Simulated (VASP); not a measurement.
A run of VASP 6.6.1 is set up as follows.

INCAR

```
SYSTEM = Ni
PREC = Accurate ; ENCUT = 520
EDIFF = 1E-6 ; ISMEAR = -1
SIGMA = 0.1 ; LREAL = .FALSE.
LASPH = .TRUE. ; NELM = 150
ALGO = Normal ; ISIF = 2
LWAVE = .FALSE. ; LCHARG = .TRUE.
ISPIN = 2 ; MAGMOM = 2 -2
LORBIT = 11 ; LMAXMIX = 4
GGA = PE ; LELF = .TRUE.
LVHAR = .TRUE. ; NBANDS = 21
```

KPOINTS

```
regular mesh
0
G
  13 13 13
  0 0 0
```

Contents of POSCAR:

```
Ni
1.0
    3.6150000000      1.8075000000      1.8075000000
    1.8075000000      3.6150000000      1.8075000000
    1.8075000000      1.8075000000      3.6150000000
Ni
2
Direct
    0.0000000000      0.0000000000      0.0000000000
    0.5000000000      0.5000000000      0.5000000000
```

Potentials or basis: VASP PAW PBE potentials, release 64 (Ni).

Run with:

```bash
$ cat potpaw_PBE.64/Ni/POTCAR > POTCAR
$ mpirun -np 1 vasp_std > vasp.out
```

What does it give for the net moment?

0.00 μB per cell.

Estimate the site moments.

Ni +0.06, -0.06 μB.

Predict the band gap on the k mesh.

zero (filled and empty bands overlap).

Caveat: the cell stands under tension.

Run time: the PBE single point behind this (2 atoms in its input) took 8.2 min of wall time on one MPI rank of Intel Xeon Platinum 8488C (Sapphire Rapids). The host was shared with other jobs.
